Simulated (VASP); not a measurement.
# AcSb (Fm-3m) in VASP: a series of runs, part 2 of 2

VASP 6.6.1. The steps go on from the part before.

### Step 3. Single point, PBEsol

This run uses another cell than the first one, of 42.08 Å³/atom.

The input, INCAR:

```
SYSTEM = AcSb
PREC = Accurate
ENCUT = 520
EDIFF = 1E-6
ISMEAR = 0
SIGMA = 0.05
LREAL = .FALSE.
LASPH = .TRUE.
NELM = 100
ALGO = Normal
ISIF = 2
LWAVE = .FALSE.
LCHARG = .FALSE.
GGA = PS
NBANDS = 15
```

The input, KPOINTS:

```
Automatic mesh
0
G
  8 8 8
  0 0 0
```

The input, POSCAR:

```
AcSb
1.0
    0.0000000000      3.4783287462      3.4783287462
    3.4783287462      0.0000000000      3.4783287462
    3.4783287462      3.4783287462      0.0000000000
Ac Sb
1 1
Direct
    0.5000000000      0.5000000000      0.5000000000
    0.0000000000      0.0000000000      0.0000000000
```

Potentials or basis: VASP PAW PBE potentials, release 64 (Ac, Sb).

On the command line:

```
> cat potpaw_PBE.64/Ac/POTCAR potpaw_PBE.64/Sb/POTCAR > POTCAR
> mpirun -np 1 vasp_std > vasp.out
```

OUTCAR:

```text
SYSTEM = AcSb
   PREC = Accurate
   ENCUT = 520
   EDIFF = 1E-6
   ISMEAR = 0
   LREAL = .FALSE.
   LASPH = .TRUE.
   NELM = 100
   ISIF = 2
   GGA = PS

 ion  position               nearest neighbor table
   1  0.500  0.500  0.500-   2 3.48   2 3.48   2 3.48   2 3.48   2 3.48   2 3.48
   2  0.000  0.000  0.000-   1 3.48   1 3.48   1 3.48   1 3.48   1 3.48   1 3.48

  LATTYP: Found a face centered cubic cell.
 ALAT       =     6.9566574924

  Lattice vectors:

 A1 = (   0.0000000000,   3.4783287462,   3.4783287462)
 A2 = (   3.4783287462,   0.0000000000,   3.4783287462)
 A3 = (   3.4783287462,   3.4783287462,   0.0000000000)

Analysis of symmetry for initial positions (statically):
=====================================================================
 Subroutine PRICEL returns:
 Original cell was already a primitive cell.

 Routine SETGRP: Setting up the symmetry group for a
 face centered cubic supercell.

 Subroutine GETGRP returns: Found 48 space group operations
 (whereof 48 operations were pure point group operations)
 out of a pool of 48 trial point group operations.

The static configuration has the point symmetry O_h .

Analysis of symmetry for dynamics (positions and initial velocities):
=====================================================================
 Subroutine PRICEL returns:
 Original cell was already a primitive cell.

 Routine SETGRP: Setting up the symmetry group for a
 face centered cubic supercell.

 Subroutine GETGRP returns: Found 48 space group operations
 (whereof 48 operations were pure point group operations)
 out of a pool of 48 trial point group operations.

The dynamic configuration has the point symmetry O_h .

 Subroutine INISYM returns: Found 48 space group operations
 (whereof 48 operations are pure point group operations),
 and found     1 'primitive' translations

----------------------------------------------------------------------------------------

                                     Primitive cell

  volume of cell :      84.1670

  direct lattice vectors                    reciprocal lattice vectors
     0.000000000  3.478328746  3.478328746    -0.143747195  0.143747195  0.143747195
     3.478328746  0.000000000  3.478328746     0.143747195 -0.143747195  0.143747195
     3.478328746  3.478328746  0.000000000     0.143747195  0.143747195 -0.143747195

  length of vectors
     4.919099687  4.919099687  4.919099687     0.248977445  0.248977445  0.248977445

  position of ions in fractional coordinates (direct lattice)
     0.500000000  0.500000000  0.500000000
     0.000000000  0.000000000  0.000000000

  ion indices of the primitive-cell ions
   primitive index   ion index
                 1           1
                 2           2

----------------------------------------------------------------------------------------

 KPOINTS: Automatic mesh

Automatic generation of k-mesh.
 Grid dimensions read from file:
 generate k-points for:    8    8    8

 Generating k-lattice:

  Cartesian coordinates                     Fractional coordinates (reciprocal lattice)
    -0.017968399  0.017968399  0.017968399     0.125000000  0.000000000  0.000000000
     0.017968399 -0.017968399  0.017968399     0.000000000  0.125000000  0.000000000
     0.017968399  0.017968399 -0.017968399     0.000000000  0.000000000  0.125000000

  Length of vectors
     0.031122181  0.031122181  0.031122181

  Shift w.r.t. Gamma in fractional coordinates (k-lattice)
     0.000000000  0.000000000  0.000000000

 Subroutine IBZKPT returns following result:
 ===========================================

 Found     29 irreducible k-points:

 Following reciprocal coordinates:
            Coordinates               Weight
  0.000000  0.000000  0.000000      1.000000
  0.125000  0.000000  0.000000      8.000000
  0.250000  0.000000  0.000000      8.000000
  0.375000  0.000000  0.000000      8.000000
  0.500000  0.000000  0.000000      4.000000
  0.125000  0.125000  0.000000      6.000000
[... 16 lines left out ...]
  0.500000  0.250000  0.125000     48.000000
 -0.375000  0.250000  0.125000     24.000000
 [... further k-points ...]
   k-points           NKPTS =     29   k-points in BZ     NKDIM =     29   number of bands    NBANDS=     15
   number of dos      NEDOS =    301   number of ions     NIONS =      2
   total plane-waves  NPLWV =  64000
   dimension x,y,z NGX =    40 NGY =   40 NGZ =   40
   dimension x,y,z NGXF=    80 NGYF=   80 NGZF=   80
   ions per type =               1   1
   NGX,Y,Z   is equivalent  to a cutoff of  13.52, 13.52, 13.52 a.u.
   NGXF,Y,Z  is equivalent  to a cutoff of  27.04, 27.04, 27.04 a.u.
 SYSTEM =  AcSb
   PREC   = accura    normal or accurate (medium, high low for compatibility)
   ISTART =      0    job   : 0-new  1-cont  2-samecut
   ICHARG =      2    charge: 1-file 2-atom 10-const
   ISPIN  =      1    spin polarized calculation?
   LNONCOLLINEAR =      F non collinear calculations
   LSORBIT =      F    spin-orbit coupling
   LASPH  =      T    aspherical Exc in radial PAW
   ENCUT  =  520.0 eV  38.22 Ry    6.18 a.u.   9.15  9.15  9.15*2*pi/ulx,y,z
   NELM   =    100;   NELMIN=  2; NELMDL= -5     # of ELM steps
   EDIFF  = 0.1E-05   stopping-criterion for ELM
   LREAL  =      F    real-space projection
   EDIFFG = 0.1E-04   stopping-criterion for IOM
   NSW    =      0    number of steps for IOM
   IBRION =     -1    ionic relax: 0-MD 1-quasi-New 2-CG
   NFREE  =      0    steps in history (QN), initial steepest desc. (CG)
   ISIF   =      2    stress and relaxation
   ISYM   =      2    0-nonsym 1-usesym 2-fastsym
   POTIM  = 0.5000    time-step for ionic-motion
   TEBEG  =    0.0;   TEEND  =   0.0 temperature during run
   PSTRESS=    0.0 pullay stress
   NELECT =      16.0000    total number of electrons
   NUPDOWN=      -1.0000    fix difference up-down
   EMIN   =  10.00;   EMAX   =-10.00  energy-range for DOS
[... 5 lines left out ...]
     AMIX     =   0.40;   BMIX     =  1.00
     AMIX_MAG =   1.60;   BMIX_MAG =  1.00
  volume/ion in A,a.u.               =      42.08       283.99
  Fermi-wavevector in a.u.,A,eV,Ry     =   0.941313  1.778824 12.055724  0.886071
  Thomas-Fermi vector in A             =   2.068812
   LORBIT       =      0    0 simple, 1 ext, 2 COOP (PROOUT), +10 PAW based schemes
   GGA     = PS    functional components
   LHFCALC =     F    Hartree Fock is set to
   AEXX    =    0.0000 exact exchange contribution
   IVDW    =     0    specifies the selected vdW correction
   LEPSILON=     F    determine dielectric tensor
   LRPA    =     F    only Hartree local field effects (RPA)
 non-spin polarized calculation
 Gauss-broadening in eV      SIGMA  =   0.05
  energy-cutoff  :      520.00
  volume of cell :       84.17
 maximum number of plane-waves:      2280
 NGX is ok and might be reduce to    40
   NGX = 19   NGY = 19   NGZ = 19

 number of electron      16.0000000 magnetization

 Free energy of the ion-electron system (eV)
  ---------------------------------------------------
  ext. energy  EPLUGINS =         0.00000000
  ---------------------------------------------------
  free energy    TOTEN  =       -11.30710308 eV

  energy without entropy =      -11.30702484  energy(sigma->0) =      -11.30706396

 E-fermi :   4.7977     XC(G=0):  -8.9938

 val. band max:        4.7358300591   @ k =   0.5000   0.5000   0.0000
 cond. band min:       4.8739489323   @ k =   0.0000   0.0000   0.0000
 fundamental gap:      0.1381188732
 Fermi energy:         4.7977157463

 k-point     1 :       0.0000    0.0000    0.0000
  band No.  band energies     occupation
      1     -30.6612      2.00000
      2     -10.2537      2.00000
      3     -10.2537      2.00000
      4     -10.2537      2.00000
      5      -3.9090      2.00000
      6       4.8739      0.03107
      7       4.8739      0.03107
      8       4.8739      0.03107
      9       6.1746      0.00000
     10       6.1746      0.00000
     11       6.1746      0.00000
     12       6.7505      0.00000
     13       6.9060      0.00000
     14       6.9060      0.00000
[... 401 lines left out ...]
      2     -10.4735      2.00000
      3     -10.3299      2.00000
      4     -10.2907      2.00000
      5      -3.0167      2.00000
      6       2.1884      2.00000
      7       3.4358      2.00000
      8       3.5031      2.00000
      9       7.0384      0.00000
     10       7.1766      0.00000
     11       8.4658      0.00000
     12       8.7208      0.00000
     13       9.2170      0.00000
     14       9.6252      0.00000
     15       9.6951      0.00000

 [... further k-points ...]

------------------------ aborting loop because EDIFF is reached ----------------------------------------

  FORCE on cell =-STRESS in cart. coord.  units (eV):
  Direction    XX          YY          ZZ          XY          YZ          ZX
  --------------------------------------------------------------------------------------
  -------------------------------------------------------------------------------------
  Total       -2.4932339     -2.4932339     -2.4932339      0.0000000     -0.0000000      0.0000000
  in kB      -47.4604361    -47.4604361    -47.4604361      0.0000000     -0.0000000      0.0000000
  external PRESSURE =     -47.4604361 kB  Pullay stress =       0.0000000 kB

 VOLUME and BASIS-vectors are now :
 -----------------------------------------------------------------------------
  energy-cutoff  :      520.00
  volume of cell :       84.17
      direct lattice vectors                 reciprocal lattice vectors
     0.000000000  3.478328746  3.478328746    -0.143747195  0.143747195  0.143747195
     3.478328746  0.000000000  3.478328746     0.143747195 -0.143747195  0.143747195
     3.478328746  3.478328746  0.000000000     0.143747195  0.143747195 -0.143747195

 POSITION                                       TOTAL-FORCE (eV/Angst)
 -----------------------------------------------------------------------------------
      3.47833      3.47833      3.47833        -0.000000     -0.000000     -0.000000
      0.00000      0.00000      0.00000         0.000000      0.000000      0.000000
 -----------------------------------------------------------------------------------
    total drift:                                0.000000     -0.000000      0.000000

  FREE ENERGIE OF THE ION-ELECTRON SYSTEM (eV)
  ---------------------------------------------------
  free  energy   TOTEN  =       -11.3071030846 eV

  energy  without entropy=      -11.3070248431  energy(sigma->0) =      -11.30706396
```

stdout:

```text
POSCAR found type information on POSCAR AcSb
 POSCAR found :  2 types and       2 ions
 scaLAPACK will be used
 -----------------------------------------------------------------------------
|                                                                             |
|                                                                             |
|     You enforced a specific xc type in the INCAR file but a different       |
|     I HOPE YOU KNOW WHAT YOU ARE DOING!                                     |
|                                                                             |
 -----------------------------------------------------------------------------

 LDA part: xc-table for (Slater+PW92), standard interpolation
 POSCAR, INCAR and KPOINTS ok, starting setup
 FFT: planning ... GRIDC
 FFT: planning ... GRID_SOFT
 FFT: planning ... GRID
 WAVECAR not read
 entering main loop
```

It took 32 s on 1 thread of Intel Xeon Platinum 8375C at 2.90GHz (Ice Lake), shared host; peak memory 0.27 GiB.

What came out:

```yaml
Free_energy: -11.3071 eV
Pressure: -4.7 GPa
Band_gap_on_the_k_mesh: zero (bands 8 and 9 overlap by 0.14 eV)
```

Levels at points of the mesh, in eV from the Fermi level:
```tsv
k point	band 5	band 6	band 7	band 8	band 9	band 10	band 11	band 12
(0.00, 0.00, 0.00)	-8.71	0.08	0.08	0.08	1.38	1.38	1.38	1.95
(0.50, 0.00, 0.00)	-7.65	-3.16	-1.48	-1.48	2.63	3.41	3.41	3.43
(0.50, 0.50, 0.00)	-8.20	-1.40	-0.39	-0.39	-0.06	2.67	3.07	4.27
```

Caveat: the cell stands under tension; the PAW data sets were made with another functional, which shifts forces and pressure a little; spin-orbit coupling is left out, which moves the levels of the heavy elements.

### Step 4. Single point, PBEsol (37.56 Å³/atom)

The input, INCAR:

```
PREC = Accurate
ENCUT = 520
EDIFF = 1E-6
ISMEAR = 0
SIGMA = 0.05
LREAL = False
LASPH = True
NELM = 100
ALGO = Normal
ISIF = 2
LWAVE = False
LCHARG = True
GGA = PS
LELF = True
LVHAR = True
NBANDS = 15
```

The input, KPOINTS:

```
regular mesh
0
Gamma
  8 8 8
```

The input, POSCAR:

```
AcSb
1.0
    0.0000000000      3.3489371648      3.3489371648
    3.3489371648      0.0000000000      3.3489371648
    3.3489371648      3.3489371648      0.0000000000
Ac Sb
1 1
Direct
    0.5000000000      0.5000000000      0.5000000000
    0.0000000000      0.0000000000      0.0000000000
```

On the command line:

```
> cat potpaw_PBE.64/Ac/POTCAR potpaw_PBE.64/Sb/POTCAR > POTCAR
> mpirun -np 1 vasp_std > vasp.out
```

Run time: 27 s. Hardware: 1 thread of Intel Xeon Platinum 8375C at 2.90GHz (Ice Lake), shared host; peak memory 0.22 GiB.

The run converged. Its results:

- Free energy: -11.4538 eV
- Pressure: 0.0 GPa
- Band gap on the k mesh: zero (bands 8 and 9 overlap by 0.37 eV)

Levels at points of the mesh, in eV from the Fermi level:
```tsv
k point	band 5	band 6	band 7	band 8	band 9	band 10	band 11	band 12
(0.00, 0.00, 0.00)	-8.88	0.24	0.24	0.24	1.51	1.51	1.51	2.41
(0.50, 0.00, 0.00)	-7.43	-3.32	-1.54	-1.54	2.86	3.89	3.89	3.97
(0.50, 0.50, 0.00)	-8.30	-1.18	-0.18	-0.18	-0.14	3.40	3.54	4.93
```

Caveat: the PAW data sets were made with another functional, which shifts forces and pressure a little; spin-orbit coupling is left out, which moves the levels of the heavy elements.

### Step 5. Single point, PBEsol (39.06 Å³/atom)

This run uses another cell than the first one, of 39.06 Å³/atom.

Edit INCAR of step 4 so:

```diff
@@ -2,3 +2,3 @@
 ENCUT = 520
-EDIFF = 1E-6
+EDIFF = 1E-7
 ISMEAR = 0
```

The input, KPOINTS:

```
Automatic mesh
0
Gamma
  8 8 8
```

The input, POSCAR:

```
AcSb
1.0
    0.0000000000      3.3930071813      3.3930071813
    3.3930071813      0.0000000000      3.3930071813
    3.3930071813      3.3930071813      0.0000000000
Ac Sb
1 1
Direct
    0.5000000000      0.5000000000      0.5000000000
    0.0000000000      0.0000000000      0.0000000000
```

On the command line:

```
> cat potpaw_PBE.64/Ac/POTCAR potpaw_PBE.64/Sb/POTCAR > POTCAR
> mpirun -np 1 vasp_std > vasp.out
```

It took 28 s on 1 thread of Intel Xeon Platinum 8375C at 2.90GHz (Ice Lake), shared host; peak memory 0.23 GiB.

Results (log left out):

| Property | Result |
| --- | --- |
| Free energy | -11.4357 eV |
| Pressure | -1.9 GPa |
| Band gap on the k mesh | zero (bands 8 and 9 overlap by 0.29 eV) |

Levels at points of the mesh, in eV from the Fermi level:
| k point | band 4 | band 5 | band 6 | band 7 | band 8 | band 9 | band 10 | band 11 | band 12 | band 13 |
| --- | --- | --- | --- | --- | --- | --- | --- | --- | --- | --- |
| (0.00, 0.00, 0.00) | -14.71 | -8.81 | 0.19 | 0.19 | 0.19 | 1.48 | 1.48 | 1.48 | 2.32 | 2.32 |
| (0.50, 0.00, 0.00) | -14.73 | -7.50 | -3.25 | -1.50 | -1.50 | 2.79 | 3.74 | 3.74 | 3.79 | 4.35 |
| (0.50, 0.50, 0.00) | -14.82 | -8.24 | -1.25 | -0.24 | -0.24 | -0.09 | 3.16 | 3.39 | 4.71 | 4.71 |

Caveat: the PAW data sets were made with another functional, which shifts forces and pressure a little; spin-orbit coupling is left out, which moves the levels of the heavy elements.

### Step 6. Summary

```csv
cell,gap on the mesh (eV),pressure (GPa)
"a = 4.736 Å, angles 60.0°, 2 atoms",none,0.0
"a = 4.919 Å, angles 60.0°, 2 atoms",none,-4.7
"a = 4.798 Å, angles 60.0°, 2 atoms",none,-1.9
```

Alike in all rows: task single point; level PBEsol; potentials or basis VASP PAW PBE potentials, release 64 (Ac, Sb); no spin polarisation; k mesh 8 × 8 × 8; cutoff (eV) 520; smearing gaussian 0.05 eV.

Caveats: the PAW data sets were made with another functional, which shifts forces and pressure a little; spin-orbit coupling is left out, which moves the levels of the heavy elements; the cell stands under tension (at least some runs).

Absolute energies hang on the potentials; compare differences alone.

The gap in the log of VASP goes by the Fermi energy; the results here count the filled bands.